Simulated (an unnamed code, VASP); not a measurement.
**S in VASP and in the unnamed code**

```
CELL_PARAMETERS angstrom
5.44787 0.00000 0.00000
0.00000 5.44787 0.00000
0.00000 0.00000 3.91006
ATOMIC_POSITIONS crystal
S 0.31115 0.50000 0.50000
S 0.68885 0.50000 0.50000
S 0.50000 0.31115 0.00000
S 0.50000 0.68885 0.00000
```

Alike in both runs: task relaxation of cell and atoms; functional PBE; k mesh 4 × 4 × 4; occupations gaussian, width 0.1 eV; no spin polarisation.

|  | VASP | unnamed code |
| --- | --- | --- |
| version | VASP 6.6.1 | unnamed code |
| potentials or method | VASP PAW PBE potentials, release 64 (S), cutoff 600 eV | scalar-relativistic, plane waves, PAW |
| valence electrons in the cell | 24 | 24 |

```csv
,VASP,unnamed code,unnamed code less VASP
"gap on the k mesh at the Fermi level, each at its own relaxed structure (eV)",none,none,-
relaxed volume (Å³/atom),35.09,33.75,-1.347
relaxed length of the cell vector where the two differ most in proportion (Å),5.246,5.157,-0.0890
```

A gap of «none» marks a metal or a gap that the smearing closes.

The k mesh is coarse, so the values compare programs but aren't converged. Noted on VASP's run: the volume moved by over 15 %.

Run times:

|  | VASP | unnamed code |
| --- | --- | --- |
| wall time | not given | 50 s |
| run on | 1 core | 1 thread |
| processor | virtual AMD Turin | Arm Neoverse N1 |
| launch command | `mpirun -np 1 vasp_std > vasp.out` | `dft run input.yaml --threads 1 --pin off --max-ram 2560MiB --backend cpu --events-out ev --progress --plain --runs-dir out` |

Each run was timed once on a host shared with other jobs, which can slow it. The unnamed code's time covers its whole relaxation, of 11 steps. The unnamed code was a development build.
